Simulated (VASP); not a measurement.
Set up this calculation in VASP 6.6.1, as the native input.

- Task: single point
- Functional: LDA
- Potentials or basis: VASP PAW LDA potentials, release 64 (Mo_sv, Ru_pv)
- Cutoff: 500 eV
- k mesh: 21 × 21 × 12
- Occupations: methfessel-paxton, width 0.2 eV
- Spin: no spin polarisation
- Dipole correction: no
- Further INCAR settings: ALGO = Normal; EDIFF = 1e-06; NBANDS = 21

The structure of MoRu lies in POSCAR:

```
MoRu
1.0
    2.7774147960      0.0000000000      0.0000000000
   -1.3887073980      2.4053117702      0.0000000000
    0.0000000000      0.0000000000      4.4637070000
Mo Ru
1 1
Direct
    0.6666666667      0.3333333333      0.0000000000
    0.3333333333      0.6666666667      0.5000000000
```

These files were run (other wordings do the same):

INCAR

```
SYSTEM = MoRu
  ALGO = Normal
  EDIFF = 1E-6
  ENCUT = 500
  GGA = CA
  GGA_COMPAT = .FALSE.
  ISIF = 2
  ISMEAR = 1
  LASPH = .TRUE.
  LCHARG = .FALSE.
  LREAL = .FALSE.
  LWAVE = .FALSE.
  NBANDS = 21
  NELM = 120
  PREC = Accurate
  SIGMA = 0.2
```

KPOINTS

```
k-points
0
G
  21 21 12
  0 0 0
```

Potentials or basis: VASP PAW LDA potentials, release 64 (Mo_sv, Ru_pv).

Command:

```sh
$ cat potpaw_LDA.64/Mo_sv/POTCAR potpaw_LDA.64/Ru_pv/POTCAR > POTCAR
$ mpirun -np 1 vasp_std > vasp.out
```

Results of the run:

```json
{
 "Pressure": "-15.7 GPa",
 "Band gap on the k mesh": "zero (bands 14 and 15 overlap by 2.86 eV)"
}
```

Caveat: the cell stands under tension.

Run time: 2.2 min on 1 thread of Intel Xeon 8481C (shared host), peak memory 0.29 GiB.
